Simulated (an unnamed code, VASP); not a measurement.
## Y in VASP and in the unnamed code

```
Y
1.0
     3.51432    0.00000    0.00000
    -1.75716    3.04349    0.00000
     0.00000    0.00000   28.83886
Y
3
Direct
  0.66667 0.33333 0.34675
  0.33386 0.66771 0.44315
  0.00308 0.00616 0.56465
```

Alike in both runs: task single point; functional PBE; k mesh 9 × 9 × 1; occupations gaussian, width 0.1 eV; collinear spin.

```csv
,VASP,unnamed code
version,VASP 6.6.1,unnamed code
potentials or method,"VASP PAW PBE potentials, release 64 (Y_sv), cutoff 400 eV","scalar-relativistic, plane waves, PAW"
valence electrons in the cell,33,33
```

|  | VASP | unnamed code | unnamed code less VASP |
| --- | --- | --- | --- |
| gap on the k mesh at the Fermi level (eV) | none | none | - |
| rms of the force components (eV/Å) | 0.238 | 0.239 | +0.0018 |
| net moment per atom (μB) | 0.22 | 0.22 | +0.003 |
| size of the moment on the site where the two differ most (μB) | 0.14 | 0.12 | -0.014 |

Site moments also hang on the region over which each program counts them. Atom by atom the forces differ by 0.004 eV/Å (rms over components). A gap of «none» marks a metal or a gap that the smearing closes.

Run times:

|  | VASP | unnamed code |
| --- | --- | --- |
| wall time | not given | 105 s |
| run on | 1 core | 1 thread |
| processor | Intel Xeon Platinum 8375C (Ice Lake) | Intel Xeon Platinum 8259CL (Skylake/Cascade Lake) |
| launch command | `mpirun -np 1 vasp_std > vasp.out` | `dft run input.yaml --threads 1 --pin off --max-ram 2211MiB --backend cpu --events-out ev --progress --plain --runs-dir out` |

Each run was timed once on a shared host, so it is rough. A run may also have computed things that aren't shown. The unnamed code was a development build. These times show the scale of the cost.
